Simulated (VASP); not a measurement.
Set up this calculation in VASP 6.6.1, as the native input.

```
Task                   : single point
Functional             : PBE
Potentials or basis    : VASP PAW PBE potentials, release 64 (Ca_sv, O)
Cutoff                 : 600 eV
k mesh                 : 12 × 12 × 12
Occupations            : gaussian, width 0.02 eV
Spin                   : no spin polarisation
Dipole correction      : no
Further INCAR settings : ALGO = Normal; EDIFF = 1e-06; NBANDS = 15
```

The structure of CaO lies in POSCAR:

```
CaO
1.0
    0.0000000000      2.4153986505      2.4153986505
    2.4153986505      0.0000000000      2.4153986505
    2.4153986505      2.4153986505      0.0000000000
Ca O
1 1
Direct
    0.0000000000      0.0000000000      0.0000000000
    0.5000000000      0.5000000000      0.5000000000
```

The input as run:

INCAR

```
  PREC = Accurate
  ENCUT = 600
  EDIFF = 1E-6
  ISMEAR = 0
  SIGMA = 0.02
  LREAL = False
  LASPH = True
  NELM = 120
  ALGO = Normal
  ISIF = 2
  LWAVE = False
  LCHARG = False
  GGA = PE
  NBANDS = 15
  GGA_COMPAT = False
```

KPOINTS

```
Automatic mesh
0
Gamma
  12 12 12
```

Potentials or basis: VASP PAW PBE potentials, release 64 (Ca_sv, O).

The run is started by

```sh
$ cat potpaw_PBE.64/Ca_sv/POTCAR potpaw_PBE.64/O/POTCAR > POTCAR
$ mpirun -np 1 vasp_std > vasp.out
```

Results of the run:

- Pressure: 0.4 GPa
- Band gap on the k mesh: 3.64 eV (least direct gap 4.02 eV)

It took 22 s on 1 thread of Intel Xeon 8481C, with other jobs on the host, peak memory 0.18 GiB.
